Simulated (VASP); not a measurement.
Input of a VASP 6.6.1 run:

INCAR

```
  PREC = Accurate
  ENCUT = 520
  EDIFF = 1E-6
  ISMEAR = 0
  SIGMA = 0.1
  LREAL = F
  LASPH = T
  NELM = 80
  ALGO = Fast
  ISIF = 2
  LWAVE = F
  LCHARG = F
  GGA = PE
  NBANDS = 34
```

KPOINTS

```
Automatic mesh
0
Gamma
  12 12 12
```

POSCAR

```
MnGa3
1.0
    0.0000000000      3.1043001662      3.1043001662
    3.1043001662      0.0000000000      3.1043001662
    3.1043001662      3.1043001662      0.0000000000
Ga Mn
3 1
Direct
    0.2500000000      0.2500000000      0.2500000000
    0.7500000000      0.7500000000      0.7500000000
    0.5000000000      0.5000000000      0.5000000000
    0.0000000000      0.0000000000      0.0000000000
```

Potentials or basis: VASP PAW PBE potentials, release 64 (Ga_d, Mn_pv).

The run is started by

```bash
$ cat potpaw_PBE.64/Ga_d/POTCAR potpaw_PBE.64/Mn_pv/POTCAR > POTCAR
$ mpirun -np 1 vasp_std > vasp.out
```

Task: Predict the band gap on the k mesh.

Result: Zero (bands 26 and 27 overlap by 1.00 eV).

Task: Predict the pressure.

Result: 0.2 GPa.

Caveat: the run has no spin polarisation. Spin polarisation is off, so any magnetic state and its effect on volume and gap are missing.

Cost: the PBE single point behind this (4 atoms in its input) took 85 s on one MPI rank of Intel Xeon 6975P-C (Granite Rapids). The host was shared with other jobs, which can slow a run.
